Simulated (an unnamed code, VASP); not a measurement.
## Rb: VASP beside the unnamed code

File POSCAR:

```
Rb
1.0
   -2.8677202310      2.8677202310      2.8677202310
    2.8677202310     -2.8677202310      2.8677202310
    2.8677202310      2.8677202310     -2.8677202310
Rb
1
Direct
    0.0000000000      0.0000000000      0.0000000000
```

The input INCAR.step1:

```
SYSTEM = Rb
PREC     = Accurate       ! precision mode
ENCUT    = 520            ! plane-wave cutoff, eV
ISMEAR   = 0              ! smearing method
SIGMA    = 0.1            ! smearing width, eV
LREAL    = .False.        ! projectors in reciprocal space
LASPH    = .True.         ! aspherical terms in the spheres
NELM     = 100            ! most SCF steps
NBANDS   = 10             ! bands
GGA      = PE             ! functional
ALGO     = Normal         ! electronic algorithm
EDIFF    = 1E-4           ! SCF threshold, eV
LWAVE    = .True.         ! write WAVECAR
LCHARG   = .False.        ! write CHGCAR
```

The input INCAR.step2:

```
SYSTEM = Rb
PREC     = Accurate       ! precision mode
ENCUT    = 520            ! plane-wave cutoff, eV
EDIFF    = 1E-6           ! SCF threshold, eV
ISMEAR   = 0              ! smearing method
SIGMA    = 0.1            ! smearing width, eV
LREAL    = .False.        ! projectors in reciprocal space
LASPH    = .True.         ! aspherical terms in the spheres
NELM     = 100            ! most SCF steps
ALGO     = Normal         ! electronic algorithm
ISIF     = 2              ! what is computed and relaxed
LWAVE    = .False.        ! write WAVECAR
LCHARG   = .True.         ! write CHGCAR
METAGGA  = R2SCAN         ! meta-GGA
LMIXTAU  = .True.       
LELF     = .True.         ! ELF
LVHAR    = .True.       
NBANDS   = 10             ! bands
ISTART   = 1
```

KPOINTS

```
regular mesh
0
Gamma
  8 8 8
  0 0 0
```

Input for the unnamed code:

```yaml
crystal:
  lattice:
    - [-2.867720231, 2.867720231, 2.867720231]
    - [2.867720231, -2.867720231, 2.867720231]
    - [2.867720231, 2.867720231, -2.867720231]
  atoms:
    - { symbol: Rb, position: [0.0, 0.0, 0.0] }
hamiltonian:
  xc: r2scan
  pseudopotentials:
    kind: paw
    paw:
      Rb: "pseudopotentials/Rb.paw"
basis:
  ecutwfc: 500
  fft_grid_basis: typed
kpoints:
  mp_grid: { grid: [8, 8, 8], shift: [0, 0, 0] }
magnetization:
  spin_polarized: false
scf:
  occupations: { method: gaussian, width: 0.1 }
  lower_state_search: "off"
output:
  stress: true
```

Alike in both runs: task single point; functional r2SCAN; k mesh 8 × 8 × 8; occupations gaussian, width 0.1 eV; no spin polarisation.

|  | VASP | unnamed code |
| --- | --- | --- |
| version | VASP 6.6.1 | unnamed code |
| potentials or method | VASP PAW PBE potentials, release 64 (Rb_sv) | plane waves (500 eV) with PAW, scalar-relativistic |
| plane-wave cutoff (eV) | 520 | 500 |
| valence electrons in the cell | 9 | 9 |

|  | VASP | unnamed code | unnamed code less VASP |
| --- | --- | --- | --- |
| pressure (GPa) | 0.0 | 0.0 | -0.01 |

VASP's potentials were made for PBE, not for r2SCAN.

Time and hardware:

- unnamed code: 2.5 s of wall time on 2 threads of an Arm Neoverse V1, started by `dft run input.yaml --threads 2 --pin off --max-ram 5120MiB --backend cpu --events-out ev --progress --plain --runs-dir out`.

Each run was timed once on a shared host, so it is rough. A time includes anything else that the run computed. The unnamed code was a development build. These times show the scale of the cost.
